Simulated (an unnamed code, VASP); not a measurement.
Two plane-wave programs on BiPt

File INCAR:

```
SYSTEM = BiPt
PREC = Accurate
ENCUT = 520
EDIFF = 1E-6
ISMEAR = -1
SIGMA = 0.1
LREAL = .FALSE.
LASPH = .TRUE.
NELM = 80
ALGO = Normal
ISIF = 2
LWAVE = .FALSE.
LCHARG = .TRUE.
LELF = .TRUE.
LVHAR = .TRUE.
NBANDS = 33
```

File KPOINTS:

```
regular mesh
0
G
  4 4 3
  0 0 0
```

POSCAR

```
BiPt
1.0
    4.3150000000      0.0000000000      0.0000000000
   -2.1575000000      3.7369000000      0.0000000000
    0.0000000000      0.0000000000      5.4900000000
Bi Pt
2 2
Direct
    0.3522300000      0.6858200000      0.2511100000
    0.6465200000      0.2999500000      0.7397300000
    0.9974700000      0.9813400000      0.0229800000
    0.9761000000      0.9901900000      0.4734900000
```

Input for the unnamed code:

```yaml
crystal:
  lattice:
    - [4.315, 0.0, 0.0]
    - [-2.1575, 3.7369, 0.0]
    - [0.0, 0.0, 5.49]
  atoms:
    - { symbol: Bi, position: [0.35223, 0.68582, 0.25111] }
    - { symbol: Bi, position: [0.64652, 0.29995, 0.73973] }
    - { symbol: Pt, position: [0.99747, 0.98134, 0.02298] }
    - { symbol: Pt, position: [0.9761, 0.99019, 0.47349] }
basis:
  ecutwfc: 540.0
  xc_grid: 2
kpoints:
  mp_grid:
    grid: [4, 4, 3]
hamiltonian:
  xc: lda
scf:
  convergence:
    dr2_threshold: 1.0e-09
  mixing:
    algorithm: broyden
    beta: 0.2
    ndim: 8
  occupations:
    method: fermi_dirac
    width: 0.1
  initial_density:
    normalization: cell
output:
  forces: true
  stress: true
```

Alike in both runs: task single point; functional LDA; k mesh 4 × 4 × 3; occupations fermi-dirac, width 0.1 eV; no spin polarisation.

```csv
,VASP,unnamed code
version,VASP 6.6.1,unnamed code
potentials or method,"VASP PAW LDA potentials, release 64 (Bi_d, Pt), cutoff 520 eV","plane waves, PAW"
valence electrons in the cell,50,66
```

The unnamed code gave:

| Item | Value |
| --- | --- |
| pressure (GPa) | 4.1 |
| traceless stress, the component that is largest in VASP (GPa) | -4.13 |
| rms of the force components (eV/Å) | 1.557 |

Task: Which values does VASP return?

Result: Pressure (GPa): 4.5; traceless stress, the component that is largest in VASP (GPa): -4.26; rms of the force components (eV/Å): 1.575.

LDA's correlation is that of Perdew and Zunger in VASP and of Perdew and Wang (1992) in the unnamed code. Atom by atom the forces differ by 0.018 eV/Å (rms over components). VASP's potentials hold 50 valence electrons a cell and the unnamed code's 66, so a difference there can come from the potentials and not from the codes. The unnamed code's warnings: stress scf threshold loose.

The k mesh is coarse, so the values compare programs but aren't converged. Spin-orbit coupling is off throughout.
